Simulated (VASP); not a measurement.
Here is a VASP 6.6.1 calculation.

POSCAR

```
Fe
1.0
   -1.4376182369      1.4376182369      1.4376182369
    1.4376182369     -1.4376182369      1.4376182369
    1.4376182369      1.4376182369     -1.4376182369
Fe
1
Direct
    0.0000000000      0.0000000000      0.0000000000
```

Contents of INCAR.step1:

```
SYSTEM = Fe
PREC = Accurate
ENCUT = 510
EDIFF = 1E-5
ISMEAR = -1
SIGMA = 0.05
LREAL = .FALSE.
LASPH = .TRUE.
NELM = 200
ALGO = Normal
ISIF = 2
LWAVE = .TRUE.
LCHARG = .FALSE.
ISPIN = 2
MAGMOM = 3
LORBIT = 11
LMAXMIX = 4
GGA = PE
NBANDS = 18
GGA_COMPAT = .FALSE.
```

File INCAR.step2:

```
SYSTEM = Fe
PREC = Accurate
ENCUT = 510
EDIFF = 1E-6
ISMEAR = -1
SIGMA = 0.05
LREAL = .FALSE.
LASPH = .TRUE.
NELM = 200
ALGO = Normal
ISIF = 2
LWAVE = .FALSE.
LCHARG = .FALSE.
ISPIN = 2
MAGMOM = 3
LORBIT = 11
LMAXMIX = 4
GGA = PS
LHFCALC = .TRUE.
AEXX = 0.25
PRECFOCK = Normal
ISTART = 1
NBANDS = 18
GGA_COMPAT = .FALSE.
```

File KPOINTS:

```
regular mesh
0
G
  7 7 7
  0 0 0
```

Potentials or basis: VASP PAW PBE potentials, release 64 (Fe_sv).

Launch:

```console
$ cat potpaw_PBE.64/Fe_sv/POTCAR > POTCAR
$ cp INCAR.step1 INCAR
$ mpirun -np 1 vasp_std > vasp.out
$ cp INCAR.step2 INCAR
$ mpirun -np 1 vasp_std > vasp.out
```

Problem. Estimate the net moment.

Solution. 2.85 μB per cell.

Problem. What does it give for the pressure?

Solution. -2.5 GPa.

Problem. What does it give for the site moments?

Solution. Fe +3.03 μB.

Caveat: the k points lie up to 0.44 Å⁻¹ apart; the PAW data sets were made with another functional, which shifts forces and pressure a little.

The VASP run behind this needed 21 min of wall time on one MPI rank of Intel Xeon 6975P-C (Granite Rapids). The host was shared with other jobs.
